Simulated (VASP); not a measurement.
# Ti in VASP: notebook, part 2 of 2

VASP 6.6.1. The steps go on from the part before.

## 3. Single point, r2SCAN

Contents of POSCAR:

```
Ti
1.0
    0.0000000000      1.9238955434      1.9238955434
    1.9238955434      0.0000000000      1.9238955434
    1.9238955434      1.9238955434      0.0000000000
Ti
1
Direct
    0.0000000000      0.0000000000      0.0000000000
```

Contents of INCAR.step1:

```
ALGO = Normal
EDIFF = 1E-4
ENCUT = 520
GGA = PE
ISMEAR = 0
LASPH = True
LCHARG = False
LREAL = False
LWAVE = True
NBANDS = 12
NELM = 80
PREC = Accurate
SIGMA = 0.1
```

Contents of INCAR.step2:

```
ALGO = Normal
EDIFF = 1E-6
ENCUT = 520
ISIF = 2
ISMEAR = 0
ISTART = 1
LASPH = True
LCHARG = True
LELF = True
LMIXTAU = True
LREAL = False
LVHAR = True
LWAVE = False
METAGGA = R2SCAN
NBANDS = 12
NELM = 80
PREC = Accurate
SIGMA = 0.1
```

Contents of KPOINTS:

```
k-points
0
Gamma
  18 18 18
```

Potentials or basis: VASP PAW PBE potentials, release 64 (Ti_sv).

On the command line:

```sh
> cat potpaw_PBE.64/Ti_sv/POTCAR > POTCAR
> cp INCAR.step1 INCAR
> mpirun -np 1 vasp_std > vasp.out
> cp INCAR.step2 INCAR
> mpirun -np 1 vasp_std > vasp.out
```

OUTCAR:

```text
EDIFF = 1E-6
   ENCUT = 520
   ISIF = 2
   ISMEAR = 0
   ISTART = 1
   LASPH = True
   LREAL = False
   METAGGA = R2SCAN
   NELM = 80
   PREC = Accurate

 ion  position               nearest neighbor table
   1  0.000  0.000  0.000-

  LATTYP: Found a face centered cubic cell.
 ALAT       =     3.8477910868

  Lattice vectors:

 A1 = (   0.0000000000,   1.9238955434,   1.9238955434)
 A2 = (   1.9238955434,   0.0000000000,   1.9238955434)
 A3 = (   1.9238955434,   1.9238955434,   0.0000000000)
[... 538 lines left out ...]
     12      28.7046      0.00000

 [... further k-points ...]

------------------------ aborting loop because EDIFF is reached ----------------------------------------

  FORCE on cell =-STRESS in cart. coord.  units (eV):
  Direction    XX          YY          ZZ          XY          YZ          ZX
  --------------------------------------------------------------------------------------
  -------------------------------------------------------------------------------------
  Total        2.7271238      2.7271238      2.7271238     -0.0000000      0.0000000      0.0000000
  in kB      306.7898464    306.7898464    306.7898464     -0.0000000      0.0000000      0.0000000
  external PRESSURE =     306.7898464 kB  Pullay stress =       0.0000000 kB

 VOLUME and BASIS-vectors are now :
 -----------------------------------------------------------------------------
  energy-cutoff  :      520.00
  volume of cell :       14.24
      direct lattice vectors                 reciprocal lattice vectors
     0.000000000  1.923895543  1.923895543    -0.259889370  0.259889370  0.259889370
     1.923895543  0.000000000  1.923895543     0.259889370 -0.259889370  0.259889370
     1.923895543  1.923895543  0.000000000     0.259889370  0.259889370 -0.259889370

 POSITION                                       TOTAL-FORCE (eV/Angst)
 -----------------------------------------------------------------------------------
      0.00000      0.00000      0.00000         0.000000      0.000000      0.000000
 -----------------------------------------------------------------------------------
    total drift:                                0.000000      0.000000      0.000000

  FREE ENERGIE OF THE ION-ELECTRON SYSTEM (eV)
  ---------------------------------------------------
  free  energy   TOTEN  =       -12.6153590627 eV

  energy  without entropy=      -12.6092773433  energy(sigma->0) =      -12.61231820
```

OUTCAR.step1:

```text
EDIFF = 1E-4
   ENCUT = 520
   GGA = PE
   ISMEAR = 0
   LASPH = True
   LREAL = False
[... 574 lines left out ...]

 POSITION                                       TOTAL-FORCE (eV/Angst)
 -----------------------------------------------------------------------------------
      0.00000      0.00000      0.00000         0.000000      0.000000      0.000000
 -----------------------------------------------------------------------------------
    total drift:                                0.000000     -0.000000      0.000000

  FREE ENERGIE OF THE ION-ELECTRON SYSTEM (eV)
  ---------------------------------------------------
  free  energy   TOTEN  =        -7.5366154918 eV

  energy  without entropy=       -7.5305848987  energy(sigma->0) =       -7.53360020
```

It took 96 s on 1 thread of Intel Xeon 6975P-C (Granite Rapids), shared host; peak memory 0.15 GiB.

Results:

```yaml
Free_energy: -12.6154 eV
Pressure: 30.7 GPa
Band_gap_on_the_k_mesh: zero (bands 6 and 7 overlap by 1.71 eV)
```

Caveat: the cell stands under pressure; the PAW data sets were made with another functional, which shifts forces and pressure a little.

## 4. Single point, r2SCAN

Contents of POSCAR:

```
Ti
1.0
    0.0000000000      1.9795152220      1.9795152220
    1.9795152220      0.0000000000      1.9795152220
    1.9795152220      1.9795152220      0.0000000000
Ti
1
Direct
    0.0000000000      0.0000000000      0.0000000000
```

Contents of INCAR.step1:

```
ALGO     = Normal         # electronic algorithm
EDIFF    = 1E-4           # SCF threshold, eV
ENCUT    = 520            # plane-wave cutoff, eV
GGA      = PE             # functional
ISMEAR   = 0              # smearing method
LASPH    = True           # aspherical terms in the spheres
LCHARG   = False          # write CHGCAR
LREAL    = False          # projectors in reciprocal space
LWAVE    = True           # write WAVECAR
NBANDS   = 12             # bands
NELM     = 80             # most SCF steps
PREC     = Accurate       # precision mode
SIGMA    = 0.1            # smearing width, eV
```

Contents of INCAR.step2:

```
ALGO     = Normal         # electronic algorithm
EDIFF    = 1E-6           # SCF threshold, eV
ENCUT    = 520            # plane-wave cutoff, eV
ISIF     = 2              # what is computed and relaxed
ISMEAR   = 0              # smearing method
ISTART   = 1            
LASPH    = True           # aspherical terms in the spheres
LCHARG   = False          # write CHGCAR
LMIXTAU  = True         
LREAL    = False          # projectors in reciprocal space
LWAVE    = False          # write WAVECAR
METAGGA  = R2SCAN         # meta-GGA
NBANDS   = 12             # bands
NELM     = 80             # most SCF steps
PREC     = Accurate       # precision mode
SIGMA    = 0.1            # smearing width, eV
```

KPOINTS is that of step 3.

On the command line:

```sh
> cat potpaw_PBE.64/Ti_sv/POTCAR > POTCAR
> cp INCAR.step1 INCAR
> mpirun -np 1 vasp_std > vasp.out
> cp INCAR.step2 INCAR
> mpirun -np 1 vasp_std > vasp.out
```

Run time: 1.7 min. Hardware: 1 thread of Intel Xeon 6975P-C (Granite Rapids), shared host; peak memory 0.17 GiB.

It converged, with:

* Free energy: -12.7967 eV
* Pressure: 15.5 GPa
* Band gap on the k mesh: zero (bands 6 and 7 overlap by 1.56 eV)

Levels at points of the mesh, in eV from the Fermi level:
```
           k point  band 2  band 3  band 4  band 5  band 6  band 7  band 8  band 9  band 10  band 11
(0.00, 0.00, 0.00)  -33.49  -33.49  -33.49   -6.70    1.07    1.07    1.07    3.15     3.15    16.39
(0.50, 0.00, 0.00)  -34.49  -33.62  -33.62   -2.98    0.78    0.96    0.96    4.37     4.37     9.89
(0.50, 0.50, 0.00)  -34.42  -33.84  -33.84   -3.11   -2.13    3.41    4.42    4.66     4.66    12.44
```

Caveat: the cell stands under pressure; the PAW data sets were made with another functional, which shifts forces and pressure a little.

## 5. Overview

| cell | k mesh | gap on the mesh (eV) | pressure (GPa) |
| --- | --- | --- | --- |
| a = 2.906, b = 2.906, c = 4.357 Å, 2 atoms, atomic positions A | 18 × 18 × 12 | none | -5.6 |
| a = 2.721 Å, angles 60.0°, 1 atom, atomic positions B | 18 × 18 × 18 | none | 30.7 |
| a = 2.799 Å, angles 60.0°, 1 atom, atomic positions B | 18 × 18 × 18 | none | 15.5 |

Alike in all rows: task single point; level r2SCAN; potentials or basis VASP PAW PBE potentials, release 64 (Ti_sv); no spin polarisation; cutoff (eV) 520; smearing gaussian 0.1 eV.

Caveats: the PAW data sets were made with another functional, which shifts forces and pressure a little; the cell stands under pressure (at least some runs); the cell stands under tension (at least some runs).

Total energies depend on the potentials used, so only differences within one code and one set of settings carry meaning.
